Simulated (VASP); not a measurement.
# MgO (Fm-3m) in VASP: single point with PBE

Aim: the single point of MgO with PBE.

Everything below comes from runs of VASP 6.6.1. Logs are shortened: lines on timing, memory, paths and dates and some standing lists are left out, and cuts for length are marked.

### 1 The cell of the first run

Symmetry: Fm-3m, No. 225, cubic system. The conventional cell has a = 4.215 Å, b = 4.215 Å, c = 4.215 Å, α = 90.00°, β = 90.00°, γ = 90.00°. Mg (site symmetry m-3m) has 6 O at 2.11 Å within 2.8 Å. O (site symmetry m-3m) has 6 Mg at 2.11 Å within 2.8 Å.

### 2 Single point, PBE

File INCAR:

```
SYSTEM = MgO
PREC = Accurate ; ENCUT = 600
EDIFF = 1E-6 ; ISMEAR = 0
SIGMA = 0.02 ; LREAL = .FALSE.
LASPH = .TRUE. ; NELM = 120
ALGO = Normal ; ISIF = 2
LWAVE = .FALSE. ; LCHARG = .FALSE.
GGA = PE ; NBANDS = 11
GGA_COMPAT = .FALSE.
```

File KPOINTS:

```
regular mesh
0
G
  14 14 14
  0 0 0
```

File POSCAR:

```
MgO
1.0
    0.0000000000      2.1076833525      2.1076833525
    2.1076833525      0.0000000000      2.1076833525
    2.1076833525      2.1076833525      0.0000000000
Mg O
1 1
Direct
    0.0000000000      0.0000000000      0.0000000000
    0.5000000000      0.5000000000      0.5000000000
```

Potentials or basis: VASP PAW PBE potentials, release 64 (Mg, O).

Command:

```
$ cat potpaw_PBE.64/Mg/POTCAR potpaw_PBE.64/O/POTCAR > POTCAR
$ mpirun -np 1 vasp_std > vasp.out
```

OUTCAR:

```text
SYSTEM = MgO
   PREC = Accurate
   ENCUT = 600
   EDIFF = 1E-6
   ISMEAR = 0
   LREAL = .FALSE.
   LASPH = .TRUE.
   NELM = 120
   ISIF = 2
   GGA = PE

 ion  position               nearest neighbor table
   1  0.000  0.000  0.000-   2 2.11   2 2.11   2 2.11   2 2.11   2 2.11   2 2.11
   2  0.500  0.500  0.500-   1 2.11   1 2.11   1 2.11   1 2.11   1 2.11   1 2.11

  LATTYP: Found a face centered cubic cell.
 ALAT       =     4.2153667050

  Lattice vectors:

 A1 = (   0.0000000000,   2.1076833525,   2.1076833525)
 A2 = (   2.1076833525,   0.0000000000,   2.1076833525)
 A3 = (   2.1076833525,   2.1076833525,   0.0000000000)

Analysis of symmetry for initial positions (statically):
=====================================================================
 Subroutine PRICEL returns:
 Original cell was already a primitive cell.

 Routine SETGRP: Setting up the symmetry group for a
 face centered cubic supercell.

 Subroutine GETGRP returns: Found 48 space group operations
 (whereof 48 operations were pure point group operations)
 out of a pool of 48 trial point group operations.

The static configuration has the point symmetry O_h .

Analysis of symmetry for dynamics (positions and initial velocities):
=====================================================================
 Subroutine PRICEL returns:
 Original cell was already a primitive cell.

 Routine SETGRP: Setting up the symmetry group for a
 face centered cubic supercell.

 Subroutine GETGRP returns: Found 48 space group operations
 (whereof 48 operations were pure point group operations)
 out of a pool of 48 trial point group operations.

The dynamic configuration has the point symmetry O_h .

 Subroutine INISYM returns: Found 48 space group operations
 (whereof 48 operations are pure point group operations),
 and found     1 'primitive' translations

----------------------------------------------------------------------------------------

                                     Primitive cell

  volume of cell :      18.7260

  direct lattice vectors                    reciprocal lattice vectors
     0.000000000  2.107683353  2.107683353    -0.237227285  0.237227285  0.237227285
     2.107683353  0.000000000  2.107683353     0.237227285 -0.237227285  0.237227285
     2.107683353  2.107683353  0.000000000     0.237227285  0.237227285 -0.237227285

  length of vectors
     2.980714382  2.980714382  2.980714382     0.410889711  0.410889711  0.410889711

  position of ions in fractional coordinates (direct lattice)
     0.000000000  0.000000000  0.000000000
     0.500000000  0.500000000  0.500000000

[... 85 lines left out ...]
   TEBEG  =    0.0;   TEEND  =   0.0 temperature during run
   PSTRESS=    0.0 pullay stress
   NELECT =       8.0000    total number of electrons
   NUPDOWN=      -1.0000    fix difference up-down
   EMIN   =  10.00;   EMAX   =-10.00  energy-range for DOS
   EFERMI =   0.00;   METHOD = LEGACY
   ISMEAR =     0;   SIGMA  =   0.02  broadening in eV -4-tet -1-fermi 0-gaus
   EFERMI_NEDOS =   21; number of points for ismear=-14 and -15
   IALGO  =     38    algorithm
   IMIX   =      4    mixing-type and parameters
     AMIX     =   0.40;   BMIX     =  1.00
     AMIX_MAG =   1.60;   BMIX_MAG =  1.00
  volume/ion in A,a.u.               =       9.36        63.18
  Fermi-wavevector in a.u.,A,eV,Ry     =   1.232980  2.329995 20.684126  1.520240
  Thomas-Fermi vector in A             =   2.367729
   LORBIT       =      0    0 simple, 1 ext, 2 COOP (PROOUT), +10 PAW based schemes
   GGA     = PE    functional components
   LHFCALC =     F    Hartree Fock is set to
   AEXX    =    0.0000 exact exchange contribution
   IVDW    =     0    specifies the selected vdW correction
   LEPSILON=     F    determine dielectric tensor
   LRPA    =     F    only Hartree local field effects (RPA)
 non-spin polarized calculation
 Gauss-broadening in eV      SIGMA  =   0.02
  energy-cutoff  :      600.00
  volume of cell :       18.73
 maximum number of plane-waves:       637
   NGX = 11   NGY = 11   NGZ = 11

 number of electron       8.0000005 magnetization

 Free energy of the ion-electron system (eV)
  ---------------------------------------------------
  ext. energy  EPLUGINS =         0.00000000
  ---------------------------------------------------
  free energy    TOTEN  =       -11.91001667 eV

  energy without entropy =      -11.91001667  energy(sigma->0) =      -11.91001667

 E-fermi :   3.3142     XC(G=0): -11.0671

 val. band max:        3.1673787635   @ k =   0.0000   0.0000   0.0000
 cond. band min:       7.8722068045   @ k =   0.0000   0.0000   0.0000
 fundamental gap:      4.7048280410
 Fermi energy:         3.3141568591

 k-point     1 :       0.0000    0.0000    0.0000
  band No.  band energies     occupation
      1     -14.0831      2.00000
      2       3.1674      2.00000
      3       3.1674      2.00000
      4       3.1674      2.00000
      5       7.8722      0.00000
      6      18.9563      0.00000
      7      18.9563      0.00000
      8      18.9563      0.00000
      9      22.8655      0.00000
     10      24.6384      0.00000
     11      24.6384      0.00000
[... 309 lines left out ...]
 k-point    24 :       0.2857    0.1429    0.0000
  band No.  band energies     occupation
      1     -13.4008      2.00000
      2       0.5299      2.00000
      3       2.5347      2.00000
      4       2.5848      2.00000
      5      10.8509      0.00000
      6      15.0595      0.00000
      7      19.1230      0.00000
      8      20.1488      0.00000
      9      21.2368      0.00000
     10      25.3669      0.00000
     11      27.4911      0.00000

 [... further k-points ...]

------------------------ aborting loop because EDIFF is reached ----------------------------------------

  FORCE on cell =-STRESS in cart. coord.  units (eV):
  Direction    XX          YY          ZZ          XY          YZ          ZX
  --------------------------------------------------------------------------------------
  -------------------------------------------------------------------------------------
  Total        0.3859142      0.3859142      0.3859142     -0.0000000      0.0000000      0.0000000
  in kB       33.0183435     33.0183435     33.0183435     -0.0000000      0.0000000      0.0000000
  external PRESSURE =      33.0183435 kB  Pullay stress =       0.0000000 kB

 VOLUME and BASIS-vectors are now :
 -----------------------------------------------------------------------------
  energy-cutoff  :      600.00
  volume of cell :       18.73
      direct lattice vectors                 reciprocal lattice vectors
     0.000000000  2.107683353  2.107683353    -0.237227285  0.237227285  0.237227285
     2.107683353  0.000000000  2.107683353     0.237227285 -0.237227285  0.237227285
     2.107683353  2.107683353  0.000000000     0.237227285  0.237227285 -0.237227285

 POSITION                                       TOTAL-FORCE (eV/Angst)
 -----------------------------------------------------------------------------------
      0.00000      0.00000      0.00000        -0.000000     -0.000000      0.000000
      2.10768      2.10768      2.10768         0.000000      0.000000      0.000000
 -----------------------------------------------------------------------------------
    total drift:                               -0.000000     -0.000000      0.000000

  FREE ENERGIE OF THE ION-ELECTRON SYSTEM (eV)
  ---------------------------------------------------
  free  energy   TOTEN  =       -11.9100166664 eV

  energy  without entropy=      -11.9100166664  energy(sigma->0) =      -11.91001667
```

Wall time 20 s (1 thread of Intel Xeon 8481C, shared host); peak memory 0.16 GiB.

What came out:

| Item | Value |
| --- | --- |
| Free energy | -11.9100 eV |
| Pressure | 3.3 GPa |
| Band gap on the k mesh | 4.70 eV |

Levels at points of the mesh, in eV from the valence-band top:
| k point | band 1 | band 2 | band 3 | band 4 | band 5 | band 6 | band 7 | band 8 |
| --- | --- | --- | --- | --- | --- | --- | --- | --- |
| (0.00, 0.00, 0.00) | -17.25 | 0.00 | 0.00 | 0.00 | 4.70 | 15.79 | 15.79 | 15.79 |
| (0.50, 0.00, 0.00) | -15.97 | -4.61 | -0.65 | -0.65 | 7.88 | 12.58 | 16.29 | 16.29 |
| (0.50, 0.50, 0.00) | -15.72 | -4.07 | -1.34 | -1.34 | 9.12 | 9.95 | 13.07 | 18.94 |

Caveat: the cell stands under pressure. PBE gaps usually lie below the measured ones, often by a third to a half.
